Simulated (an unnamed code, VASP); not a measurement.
# CsCl: VASP beside the unnamed code

POSCAR

```
CsCl
1.0
    3.7931600000      0.0000000000      0.0000000000
    0.0000000000      3.7931600000      0.0000000000
    0.0000000000      0.0000000000      3.7931600000
Cs Cl
1 1
Direct
    0.0000000000      0.0000000000      0.0000000000
    0.5000000000      0.5000000000      0.5000000000
```

Contents of INCAR.step1:

```
PREC = Accurate
ENCUT = 550
ISMEAR = 0
SIGMA = 0.05
LREAL = False
LASPH = True
NELM = 120
NBANDS = 15
GGA = PE
ALGO = Normal
EDIFF = 1E-5
LWAVE = True
LCHARG = False
GGA_COMPAT = False
```

INCAR.step2

```
PREC = Accurate
ENCUT = 550
EDIFF = 1E-6
ISMEAR = 0
SIGMA = 0.05
LREAL = False
LASPH = True
NELM = 120
ALGO = Normal
ISIF = 2
LWAVE = False
LCHARG = False
METAGGA = R2SCAN
LMIXTAU = True
NBANDS = 15
ISTART = 1
GGA_COMPAT = False
```

KPOINTS

```
regular mesh
0
Gamma
  6 6 6
```

Input for the unnamed code:

```yaml
crystal:
  lattice:
    - [3.79316, 0.0, 0.0]
    - [0.0, 3.79316, 0.0]
    - [0.0, 0.0, 3.79316]
  atoms:
    - { symbol: Cs, position: [0.0, 0.0, 0.0] }
    - { symbol: Cl, position: [0.5, 0.5, 0.5] }
basis:
  ecutwfc: 500
kpoints:
  mp_grid: { grid: [6, 6, 6] }
hamiltonian:
  xc: r2scan
scf:
  occupations: { method: gaussian, width: 0.05 }
output:
  forces: true
  stress: true
  eigenvalues: true
  write_density: true
  write_potential: true
  elf: true
  volumetric_format: npy
```

Change from the starting cell: strain -0.080 along x and y, -0.080 along z, atoms carried along.

Alike in both runs: task single point; functional r2SCAN; k mesh 6 × 6 × 6; occupations gaussian, width 0.05 eV; no spin polarisation.

|  | VASP | unnamed code |
| --- | --- | --- |
| version | VASP 6.6.1 | unnamed code |
| potentials or method | VASP PAW PBE potentials, release 64 (Cs_sv, Cl) | scalar-relativistic, plane waves, PAW |
| plane-wave cutoff (eV) | 550 | 500 |
| valence electrons in the cell | 16 | 16 |

|  | VASP | unnamed code | unnamed code less VASP |
| --- | --- | --- | --- |
| gap on the k mesh at the Fermi level (eV) | 5.44 | 5.45 | +0.011 |
| least direct gap on the mesh (eV) | 5.44 | 5.45 | +0.011 |
| pressure (GPa) | 9.6 | 9.5 | -0.20 |

VASP's potentials were made for PBE, not for r2SCAN.

Spin-orbit coupling is off throughout.

How long it took:

|  | VASP | unnamed code |
| --- | --- | --- |
| wall time | not given | 3.8 s |
| run on | 1 core | 1 thread |
| processor | Intel Xeon 8259CL | Arm Neoverse V1 |
| launch command | `mpirun -np 1 vasp_std > vasp.out` | `dft run input.yaml --threads 1 --pin off --max-ram 2560MiB --backend cpu --events-out ev --progress --plain --runs-dir out` |

Each run was timed once on a host shared with other jobs, which can slow it. A time includes anything else that the run computed. The unnamed code was a development build. These times show the scale of the cost.
